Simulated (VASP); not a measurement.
Runs of VASP 6.6.1 on MgSe. The structure is that of space group P-6m2 (No. 187), or close to it. The cells are those of the table. 

```csv
level,cell,smearing,gap on the mesh (eV),pressure (GPa)
PBE+D4,"a = 3.755, b = 3.755, c = 3.455 Å, angles 90.0, 90.0, 120.0°, 2 atoms",fermi-dirac 0.05 eV,0.65,-0.1
PBE,"a = 4.490, b = 4.490, c = 2.759 Å, angles 90.0, 90.0, 120.0°, 2 atoms",gaussian 0.025 eV,none,2.7
PBEsol+D4,"a = 3.733, b = 3.733, c = 3.439 Å, angles 90.0, 90.0, 120.0°, 2 atoms",fermi-dirac 0.05 eV,(a),0.0
PBE,"a = 4.490, b = 4.490, c = 2.759 Å, angles 90.0, 90.0, 120.0°, 2 atoms",gaussian 0.028 eV,none,2.7
PBE,"a = 4.490, b = 4.490, c = 2.759 Å, angles 90.0, 90.0, 120.0°, 2 atoms",gaussian 0.027 eV,none,2.7
```

Alike in all rows: task single point; potentials or basis VASP PAW PBE potentials, release 64 (Mg, Se); no spin polarisation; k mesh 7 × 7 × 10; cutoff (eV) 600.

Task: Estimate the missing entries.

Result: (a) 0.56.

Caveats: the PAW data sets were made with another functional, which shifts forces and pressure a little (some runs).

A k mesh can miss the band edges, and the runs leave out spin-orbit coupling on Se.

A gap of «none» marks levels without a gap at the run's occupations.

Timing: 5 timed runs behind this (inputs of 2 atoms) took 16 to 42 s of wall time each (median 17 s), on one MPI rank of AMD EPYC 7R13 or Intel Xeon Platinum 8375C (Ice Lake). The hosts were shared with other jobs.
